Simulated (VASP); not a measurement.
**C2H6: single point with PBE+D4**

C2H6, in a box:

```
CELL_PARAMETERS angstrom
13.08403 0.00000 0.00000
0.00000 13.58403 0.00000
0.00000 0.00000 14.08403
ATOMIC_POSITIONS crystal
C 0.55933 0.51338 0.50638
C 0.44492 0.49612 0.49271
H 0.57510 0.55200 0.57333
H 0.60178 0.44363 0.50797
H 0.59137 0.55814 0.44864
H 0.41287 0.45142 0.55048
H 0.42917 0.45744 0.42580
H 0.40249 0.56588 0.49106
```

```json
{"Program": "VASP 6.6.1", "Task": "single point", "Functional": "PBE", "Dispersion": "D4", "Potentials or basis": "VASP PAW PBE potentials, release 64 (C, H)", "Cutoff": "520 eV", "k mesh": "1 × 1 × 1", "Occupations": "gaussian, width 0.005 eV", "Spin": "no spin polarisation"}
```

- Largest force: 0.028 eV/Å
- Gap between the frontier levels: 7.59 eV
- Dispersion energy per atom: -0.009 eV

Forces on the atoms (eV/Å):
```
C    0.000  0.001  0.003
C    0.000  0.002  0.002
H    0.007  0.012  0.020
H    0.016 -0.022  0.001
H    0.013  0.015 -0.019
H   -0.012 -0.014  0.018
H   -0.008 -0.013 -0.024
H   -0.015  0.019 -0.001
```

Levels at points of the mesh, in eV from the valence-band top:
```csv
k point,band 3,band 4,band 5,band 6,band 7,band 8,band 9,band 10,band 11,band 12
"(0.00, 0.00, 0.00)",-2.38,-2.38,-0.78,0.00,0.00,7.59,8.31,8.42,8.46,8.49
```

It took 3.9 min on 1 thread of Intel Xeon 8481C, on a shared host, peak memory 1.6 GiB.
